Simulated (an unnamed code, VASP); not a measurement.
**Two plane-wave programs on ZnCd2Te2S**

```xyz
6
Lattice="6.6178 0.0000 0.0000 0.0000 6.6178 0.0000 0.0000 0.0000 4.0703" Properties=species:S:1:pos:R:3 pbc="T T T"
Zn    3.3089    3.3089    0.0000
Cd    0.0000    3.3089    2.0351
Cd    3.3089    0.0000    2.0351
Te    3.3089    3.3089    2.0351
Te    0.0000    0.0000    2.0351
S     0.0000    0.0000    0.0000
```

Alike in both runs: task relaxation of cell and atoms; functional PBE; k mesh 4 × 4 × 4; occupations gaussian, width 0.1 eV; no spin polarisation.

|  | VASP | unnamed code |
| --- | --- | --- |
| version | VASP 6.6.1 | unnamed code |
| potentials or method | VASP PAW PBE potentials, release 64 (Zn, Cd, Te, S) | scalar-relativistic, plane waves, PAW |
| plane-wave cutoff (eV) | 600 | 420 |
| valence electrons in the cell | 54 | 90 |

```csv
,VASP,unnamed code,unnamed code less VASP
"gap on the k mesh at the Fermi level, each at its own relaxed structure (eV)",none,none,-
relaxed volume (Å³/atom),32.27,32.25,-0.026
relaxed length of the cell vector where the two differ most in proportion (Å),5.515,5.529,+0.0145
```

A gap of «none» marks a metal or a gap that the smearing closes. VASP's potentials hold 54 valence electrons a cell and the unnamed code's 90, so a difference there can come from the potentials and not from the codes.

The k mesh is coarse, so the values compare programs but aren't converged. Spin-orbit coupling is off throughout.

Cost of the runs:

- unnamed code: 6.4 min of wall time on 1 thread of an Intel Xeon at 2.5 GHz (Skylake/Cascade Lake), started by `dft run input.yaml --threads 1 --pin off --max-ram 2560MiB --backend cpu --events-out ev --progress --plain --runs-dir out`.

Each time is that of a single run on a shared host, so it is rough. The unnamed code's time covers its whole relaxation, of 13 steps. The unnamed code was a development build. These times show the scale of the cost.
